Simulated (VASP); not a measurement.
# SiC (P6_3mc) in VASP: notebook

SiC is run at these levels: LDA; tasks: elastic constants.

Everything below comes from runs of VASP 6.6.1. Logs are shortened: lines on timing, memory, paths and dates and some standing lists are left out, and cuts for length are marked.

## 1. The cell of the first run

Symmetry: P6_3mc, No. 186, hexagonal system. Conventional cell: a = 2.937 Å, b = 2.937 Å, c = 4.814 Å, α = 90.00°, β = 90.00°, γ = 120.00°. Si (site symmetry 3m) has 4 C at 1.80 to 1.81 Å within 2.4 Å. Within 2.4 Å of C (site symmetry 3m) lie 4 Si at 1.80 to 1.81 Å.

## 2. Elastic constants, LDA

INCAR reads:

```
SYSTEM = SiC
PREC = Accurate
ENCUT = 600
EDIFF = 1E-8
ISMEAR = 0
SIGMA = 0.01
LREAL = .FALSE.
LASPH = .TRUE.
NELM = 80
ALGO = Normal
ISIF = 3
LWAVE = .FALSE.
LCHARG = .FALSE.
NBANDS = 16
IBRION = 6
NFREE = 2
POTIM = 0.015
NSW = 1
```

KPOINTS reads:

```
regular mesh
0
G
  12 12 6
  0 0 0
```

POSCAR reads:

```
SiC
1.0
    2.9370908024      0.0000000000      0.0000000000
   -1.4685454012      2.5435952481      0.0000000000
    0.0000000000      0.0000000000      4.8144318405
Si C
2 2
Direct
    0.3333333333      0.6666666667      0.0045925298
    0.6666666667      0.3333333333      0.5045925298
    0.3333333333      0.6666666667      0.3804074702
    0.6666666667      0.3333333333      0.8804074702
```

Potentials or basis: VASP PAW LDA potentials, release 64 (Si, C).

Started as:

```bash
$ cat potpaw_LDA.64/Si/POTCAR potpaw_LDA.64/C/POTCAR > POTCAR
$ mpirun -np 1 vasp_std > vasp.out
```

OUTCAR:

```text
SYSTEM = SiC
   PREC = Accurate
   ENCUT = 600
   EDIFF = 1E-8
   ISMEAR = 0
   LREAL = .FALSE.
   LASPH = .TRUE.
   NELM = 80
   ISIF = 3
   IBRION = 6
   NFREE = 2
   POTIM = 0.015
   NSW = 1

 ion  position               nearest neighbor table
   1  0.333  0.667  0.005-   4 1.80   4 1.80   4 1.80   3 1.81   2 2.94   2 2.94   2 2.94   2 2.94
                             2 2.94   2 2.94
   2  0.667  0.333  0.505-   3 1.80   3 1.80   3 1.80   4 1.81   1 2.94   1 2.94   1 2.94   1 2.94
                             1 2.94   1 2.94
   3  0.333  0.667  0.380-   2 1.80   2 1.80   2 1.80   1 1.81
   4  0.667  0.333  0.880-   1 1.80   1 1.80   1 1.80   2 1.81

  LATTYP: Found a hexagonal cell.
 ALAT       =     2.9370908024
 C/A-ratio  =     1.6391838606

  Lattice vectors:

 A1 = (   2.9370908024,   0.0000000000,   0.0000000000)
 A2 = (  -1.4685454012,   2.5435952481,   0.0000000000)
 A3 = (   0.0000000000,   0.0000000000,   4.8144318405)

Analysis of symmetry for initial positions (statically):
=====================================================================
 Subroutine PRICEL returns:
 Original cell was already a primitive cell.

 Routine SETGRP: Setting up the symmetry group for a
 hexagonal supercell.

 Subroutine GETGRP returns: Found 12 space group operations
 (whereof  6 operations were pure point group operations)
 out of a pool of 24 trial point group operations.

The static configuration has the point symmetry C_3v.
 The point group associated with its full space group is C_6v.

Analysis of symmetry for dynamics (positions and initial velocities):
=====================================================================
 Subroutine PRICEL returns:
 Original cell was already a primitive cell.

 Routine SETGRP: Setting up the symmetry group for a
 hexagonal supercell.

 Subroutine GETGRP returns: Found 12 space group operations
 (whereof  6 operations were pure point group operations)
[... 818 lines left out ...]
  ext. energy  EPLUGINS =         0.00000000
  ---------------------------------------------------
  free energy    TOTEN  =       -32.80483876 eV

  energy without entropy =      -32.80483876  energy(sigma->0) =      -32.80483876

 E-fermi :   9.9851     XC(G=0): -12.1564

 val. band max:        9.9172639555   @ k =   0.0000   0.0000   0.0000
 cond. band min:      11.7608068617   @ k =   0.3333   0.3333   0.0000
 fundamental gap:      1.8435429062
 Fermi energy:         9.9851130303

 k-point     1 :       0.0000    0.0000    0.0000
  band No.  band energies     occupation
      1      -6.7325      2.00000
      2      -2.5415      2.00000
      3       0.3217      2.00000
      4       8.5321      2.00000
      5       8.5321      2.00000
      6       9.7423      2.00000
[... 478 lines left out ...]
  FREE ENERGIE OF THE ION-ELECTRON SYSTEM (eV)
  ---------------------------------------------------
  free  energy   TOTEN  =       -32.8048387595 eV

  energy  without entropy=      -32.8048387595  energy(sigma->0) =      -32.80483876

 INTERNAL STRAIN TENSORS FROM STRAINED CELLS
 ============================================

 INTERNAL STRAIN TENSOR FOR ION    1 for displacements in x,y,z  (eV/Angst):
          X           Y           Z          XY          YZ          ZX
  --------------------------------------------------------------------------------
  x    -0.00000     0.00000    -0.00000   -14.71835    -0.00000   -10.34043
  y   -14.75402    14.78517     0.00000    -0.00004   -10.33344    -0.00002
  z    -9.69853    -9.70737    19.21616    -0.00111    -0.00537    -0.00003

 INTERNAL STRAIN TENSORS FROM DISPLACED ATOMS
 ============================================

 INTERNAL STRAIN TENSOR FOR ION    1 for displacements in x,y,z  (eV/Angst):
          X           Y           Z          XY          YZ          ZX
  --------------------------------------------------------------------------------
  x     0.00000     0.00000     0.00000   -14.73836     0.00000   -10.34427
  y   -14.73836    14.73836     0.00000    -0.00000   -10.34427     0.00000
  z    -9.67827    -9.67827    19.13449    -0.00000     0.00000     0.00000

 INTERNAL STRAIN TENSOR FOR ION    4 for displacements in x,y,z  (eV/Angst):
          X           Y           Z          XY          YZ          ZX
  --------------------------------------------------------------------------------
  x     0.00000     0.00000     0.00000    16.60855     0.00000    10.34400
  y    16.60855   -16.60855    -0.00000     0.00000    10.34400     0.00000
  z     9.67954     9.67954   -19.14049     0.00000     0.00000     0.00000

 Eigenvectors and eigenvalues of the dynamical matrix
 ----------------------------------------------------

   1 f  =   29.032999 THz   182.419716 2PiTHz  968.436621 cm-1   120.070784 meV
             X         Y         Z           dx          dy          dz
     -0.000000  1.695730  0.022110    -0.000000    0.000000   -0.089382
      1.468545  0.847865  2.429326    -0.000000    0.000000    0.089382
     -0.000000  1.695730  1.831446     0.000000   -0.000000    0.701435
      1.468545  0.847865  4.238662     0.000000   -0.000000   -0.701435
[... 71 lines left out ...]
  12 f/i=    0.001008 THz     0.006335 2PiTHz    0.033631 cm-1     0.004170 meV
             X         Y         Z           dx          dy          dz
     -0.000000  1.695730  0.022110    -0.000000   -0.000000   -0.591810
      1.468545  0.847865  2.429326    -0.000000   -0.000000   -0.591810
     -0.000000  1.695730  1.831446    -0.000000   -0.000000   -0.386989
      1.468545  0.847865  4.238662    -0.000000   -0.000000   -0.386989

--------------------------------------------------------------------------------------------------------

 ELASTIC MODULI CONTR FROM IONIC RELAXATION (kBar)
 Direction    XX          YY          ZZ          XY          YZ          ZX
 --------------------------------------------------------------------------------
 XX       -1273.3953    583.2065    682.3335      0.0000     -0.0000     -0.0000
 YY         583.2065  -1273.3953    682.3335     -0.0000     -0.0000      0.0000
 ZZ         682.3335    682.3335  -1349.1353     -0.0000     -0.0000     -0.0000
 XY           0.0000     -0.0000     -0.0000   -928.3009     -0.0000      0.0000
 YZ          -0.0000      0.0000     -0.0000     -0.0000   -365.5720     -0.0000
 ZX          -0.0000      0.0000     -0.0000      0.0000     -0.0000   -365.5720
 --------------------------------------------------------------------------------

 TOTAL ELASTIC MODULI (kBar)
 Direction    XX          YY          ZZ          XY          YZ          ZX
 --------------------------------------------------------------------------------
 XX        6436.7647   2018.6524   1241.6475      0.0000     -0.0000     -0.0000
 YY        2018.6524   6436.7647   1241.6475     -0.0000     -0.0000      0.0000
 ZZ        1241.6475   1241.6475   6992.6040     -0.0000     -0.0000     -0.0000
 XY           0.0000     -0.0000     -0.0000   2209.0562     -0.0000      0.0000
 YZ          -0.0000      0.0000     -0.0000     -0.0000   1601.9876     -0.0000
 ZX          -0.0000      0.0000     -0.0000      0.0000     -0.0000   1601.9876
 --------------------------------------------------------------------------------
```

It took 33 min on 1 thread of AMD EPYC 7R43 (Zen 3), shared host; peak memory 0.5 GiB.

Results:

| Property | Result |
| --- | --- |
| Voigt bulk modulus | 356 GPa |
| Highest phonon frequency at Γ, LO-TO splitting left out | 968 cm⁻¹ |

Phonon frequencies in cm⁻¹ (negative: imaginary):
| q point | frequencies |
| --- | --- |
| (0.000, 0.000, 0.000) | 0 0 0 250 250 660 884 899 899 918 918 968 |

Elastic tensor in Voigt notation (GPa, in the Cartesian axes of the cell as first typed):
```
679 237 159   0   0   0
237 679 159   0   0   0
159 159 735   0   0   0
  0   0   0 160   0   0
  0   0   0   0 160   0
  0   0   0   0   0 221
```

Clamped-ion elastic tensor (GPa):
```
806 179  91   0   0   0
179 806  91   0   0   0
 91  91 869   0   0   0
  0   0   0 197   0   0
  0   0   0   0 197   0
  0   0   0   0   0 314
```

Note on the elastic constants: the cell is under a pressure of 35.3 GPa, the mean of the first three numbers on the first "in kB" line of OUTCAR. By convention, VASP's IBRION = 6 tables give the curvature of the energy in logarithmic strain, while the moduli and stability follow from the slopes of stress against strain. In a stressed cell the two differ by the pressure in the nine constants of the upper-left block (C11, C12, …, C33). So 35.3 GPa was added to those nine, and the others, such as C44, are unchanged. That makes C11 679 GPa in place of 644, and the Voigt bulk modulus 356 GPa in place of 321. The table in the OUTCAR excerpt is as VASP printed it.

Caveat: the cell is under stress, which shifts elastic constants.

## 3. Elastic constants, LDA

This run uses another cell than the first one, of 10.14 Å³/atom.

INCAR reads:

```
SYSTEM = SiC
ALGO     = Normal         ! electronic algorithm
EDIFF    = 1E-8           ! SCF threshold, eV
ENCUT    = 600            ! plane-wave cutoff, eV
IBRION   = 6              ! ionic algorithm
ISIF     = 3              ! what is computed and relaxed
ISMEAR   = 0              ! smearing method
LASPH    = .TRUE.         ! aspherical terms in the spheres
LCHARG   = .TRUE.         ! write CHGCAR
LREAL    = .FALSE.        ! projectors in reciprocal space
LWAVE    = .FALSE.        ! write WAVECAR
NBANDS   = 16             ! bands
NELM     = 80             ! most SCF steps
NFREE    = 2            
NSW      = 1              ! ionic steps
POTIM    = 0.015          ! step
PREC     = Accurate       ! precision mode
SIGMA    = 0.01           ! smearing width, eV
```

KPOINTS reads:

```
k-points
0
G
  12 12 6
  0 0 0
```

POSCAR reads:

```
SiC
1.0
    3.0563582968      0.0000000000      0.0000000000
   -1.5281791484      2.6468839281      0.0000000000
    0.0000000000      0.0000000000      5.0159295437
Si C
2 2
Direct
    0.3333333333      0.6666666667      0.0045953489
    0.6666666667      0.3333333333      0.5045953489
    0.3333333333      0.6666666667      0.3804046511
    0.6666666667      0.3333333333      0.8804046511
```

Potentials or basis: VASP PAW LDA potentials, release 64 (Si, C).

Started as:

```bash
$ cat potpaw_LDA.64/Si/POTCAR potpaw_LDA.64/C/POTCAR > POTCAR
$ mpirun -np 1 vasp_std > vasp.out
```

It took 21 min on 1 thread of Intel Xeon Platinum 8488C (Sapphire Rapids), shared host; peak memory 0.57 GiB.

Results (log left out):

| Quantity | Value |
| --- | --- |
| Voigt bulk modulus | 230 GPa |
| Highest phonon frequency at Γ, LO-TO splitting left out | 842 cm⁻¹ |

Phonon frequencies in cm⁻¹ (negative: imaginary):
| q point | frequencies |
| --- | --- |
| (0.000, 0.000, 0.000) | 0 0 0 258 258 599 768 768 771 801 801 842 |

Elastic tensor in Voigt notation (GPa, in the Cartesian axes of the cell as first typed):
```
522 115  58   0   0   0
115 522  58   0   0   0
 58  58 566   0   0   0
  0   0   0 155   0   0
  0   0   0   0 155   0
  0   0   0   0   0 204
```

Clamped-ion elastic tensor (GPa):
```
573  88  35   0   0   0
 88 573  35   0   0   0
 35  35 610   0   0   0
  0   0   0 170   0   0
  0   0   0   0 170   0
  0   0   0   0   0 243
```
